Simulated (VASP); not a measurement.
A run of VASP 6.6.1 is set up as follows.

File INCAR:

```
PREC = Accurate
ENCUT = 520
EDIFF = 1E-6
ISMEAR = 0
SIGMA = 0.01
LREAL = Auto
LASPH = T
NELM = 60
ALGO = Normal
ISIF = 2
LWAVE = F
LCHARG = F
GGA = PE
NBANDS = 46
```

Contents of KPOINTS:

```
regular mesh
0
Gamma
  4 4 6
```

File POSCAR:

```
Al3BP4
1.0
    7.4332562104      0.0000000000      0.0000000000
    0.0000000000      6.4321680521      0.0000000000
    0.0000000000      0.0000000000      6.1199985805
Al B P
6 2 8
Direct
    0.5000000000      0.8462573047      0.9976323484
    0.7475347544      0.6728152207      0.4989442268
    0.2524652456      0.6728152207      0.4989442268
    0.0000000000      0.1537426953      0.4976323484
    0.2475347544      0.3271847793      0.9989442268
    0.7524652456      0.3271847793      0.9989442268
    0.0000000000      0.8287088279      0.9984161925
    0.5000000000      0.1712911721      0.4984161925
    0.0000000000      0.8214373630      0.3278735951
    0.2210640230      0.6807414013      0.8877392067
    0.7789359770      0.6807414013      0.8877392067
    0.5000000000      0.8785364880      0.3877109968
    0.5000000000      0.1785626370      0.8278735951
    0.7210640230      0.3192585987      0.3877392067
    0.2789359770      0.3192585987      0.3877392067
    0.0000000000      0.1214635120      0.8877109968
```

Potentials or basis: VASP PAW PBE potentials, release 64 (Al, B, P).

Launch:

```console
$ cat potpaw_PBE.64/Al/POTCAR potpaw_PBE.64/B/POTCAR potpaw_PBE.64/P/POTCAR > POTCAR
$ mpirun -np 1 vasp_std > vasp.out
```

Question: What does it give for the pressure?

Answer: -0.1 GPa.

Question: Predict the band gap on the k mesh.

Answer: 1.30 eV (least direct gap 1.41 eV).

Forces in eV/Å, atoms in the order of the input:
```
Al   0.000  0.003  0.000
Al   0.001  0.001 -0.001
Al  -0.001  0.001 -0.001
Al   0.000 -0.003  0.000
Al   0.001 -0.001 -0.001
Al  -0.001 -0.001 -0.001
B    0.000  0.000  0.001
B    0.000  0.000  0.001
P    0.000  0.000  0.000
P   -0.001 -0.001  0.000
P    0.001 -0.001  0.000
P    0.000  0.001  0.000
P    0.000  0.000  0.000
P   -0.001  0.001  0.000
P    0.001  0.001  0.000
P    0.000 -0.001  0.000
```

A k mesh can miss the band edges.

Cost: the PBE single point behind this (16 atoms in its input) took 4.2 min of wall time on one MPI rank of Intel Xeon 6975P-C (Granite Rapids). The host was shared with other jobs, which can slow a run.
